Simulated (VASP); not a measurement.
A run of VASP 6.6.1:

INCAR

```
SYSTEM = Hf7SiO15
  PREC = Accurate
  ENCUT = 520
  EDIFF = 1E-6
  ISMEAR = -1
  SIGMA = 0.01
  LREAL = .FALSE.
  LASPH = .TRUE.
  NELM = 120
  ALGO = Normal
  ISIF = 2
  LWAVE = .FALSE.
  LCHARG = .TRUE.
  GGA = PE
  LELF = .TRUE.
  LVHAR = .TRUE.
  NBANDS = 99
  GGA_COMPAT = .FALSE.
```

The input KPOINTS:

```
regular mesh
0
G
  1 1 1
  0 0 0
```

POSCAR

```
Hf7SiO15
1.0
   -3.6047748000      3.6047748000      5.2647067900
    3.6047748000     -3.6047748000      5.2647067900
    3.6047748000      3.6047748000     -5.2647067900
Hf Si O
7 1 15
Direct
   -0.0133877760     -0.0012680175      0.4750360550
    0.0444247756      0.5190216908      0.0315611949
    0.4517237799     -0.0161818713     -0.0271186150
   -0.0335499128     -0.0229674209     -0.0359765886
   -0.0163709812      0.5180323052      0.4927504764
    0.4886915649      0.0313151429      0.4818816976
    0.4811046220      0.4876198695     -0.0158745007
    0.5101127364      0.5173711649      0.5166636207
    0.1475333604      0.3187561230      0.8076480950
    0.1395150847      0.8676565487      0.2956340019
    0.6269429475      0.7948979610      0.7729542495
    0.4561031439      0.1425472181      0.8022413772
    0.5974779755      0.4104435455      0.3140015848
    0.9575794126      0.1851231138      0.2903171649
    0.9564123315      0.6360519584      0.7954449748
    0.2354935845      0.4861846956      0.3382388825
    0.1079333558      0.8888470484      0.7113590008
    0.5726734148      0.3920117824      0.6750115153
    0.6680070830      0.9810658905      0.3023371945
    0.3108389621      0.0603588211      0.1814375478
    0.3292869272      0.6430987637      0.8133348580
    0.8369522608      0.1419300642      0.8022743890
    0.8354360333      0.5980537979      0.2204205655
```

Potentials or basis: VASP PAW PBE potentials, release 64 (Hf_pv, Si, O).

The run is started by

```console
$ cat potpaw_PBE.64/Hf_pv/POTCAR potpaw_PBE.64/Si/POTCAR potpaw_PBE.64/O/POTCAR > POTCAR
$ mpirun -np 1 vasp_gam > vasp.out
```

Hardware: 1 thread of Intel Xeon 8481C, with other jobs on the host.

How long does it take, and how much memory?

Wall time 80 s on 1 thread of Intel Xeon 8481C, with other jobs on the host, peak memory 0.42 GiB. Counts: scf iterations 16, k points 1.
